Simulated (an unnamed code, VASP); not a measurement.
**PbO: VASP beside the unnamed code**

```
CELL_PARAMETERS angstrom
3.61816 0.00000 0.00000
-1.80908 3.13342 0.00000
0.00000 0.00000 6.35155
ATOMIC_POSITIONS crystal
Pb 0.33333 0.66667 0.25000
Pb 0.66667 0.33333 0.75000
O 0.00000 0.00000 0.00000
O 0.00000 0.00000 0.50000
```

Alike in both runs: task single point; functional PBEsol; k mesh 10 × 10 × 6; occupations gaussian, width 0.05 eV; no spin polarisation.

|  | VASP | unnamed code |
| --- | --- | --- |
| version | VASP 6.6.1 | unnamed code |
| potentials or method | VASP PAW PBE potentials, release 64 (Pb_d, O) | scalar-relativistic, plane waves, PAW |
| plane-wave cutoff (eV) | 520 | 420 |
| valence electrons in the cell | 40 | 40 |

```tsv
	VASP	unnamed code	unnamed code less VASP
gap on the k mesh at the Fermi level (eV)	0.12	0.12	0.000
least direct gap on the mesh (eV)	0.14	0.14	-0.002
pressure (GPa)	-4.5	-4.5	+0.04
traceless stress, the component that is largest in VASP (GPa)	-0.15	-0.15	+0.006
```

VASP's potentials were made for PBE, not for PBEsol.

Spin-orbit coupling is off throughout.

How long it took:

|  | VASP | unnamed code |
| --- | --- | --- |
| wall time | not given | 2.7 s |
| run on | 1 core | 2 threads |
| processor | Intel Xeon Platinum 8488C (Sapphire Rapids) | Arm Neoverse V2 |
| launch command | `mpirun -np 1 vasp_std > vasp.out` | `dft run input.yaml --threads 2 --pin off --max-ram 2662MiB --backend cpu --events-out ev --progress --plain --runs-dir out` |

Each time is that of a single run on a host shared with other jobs, which can slow it. A run may also have computed things that aren't shown. The unnamed code was a development build. These times show the scale of the cost.
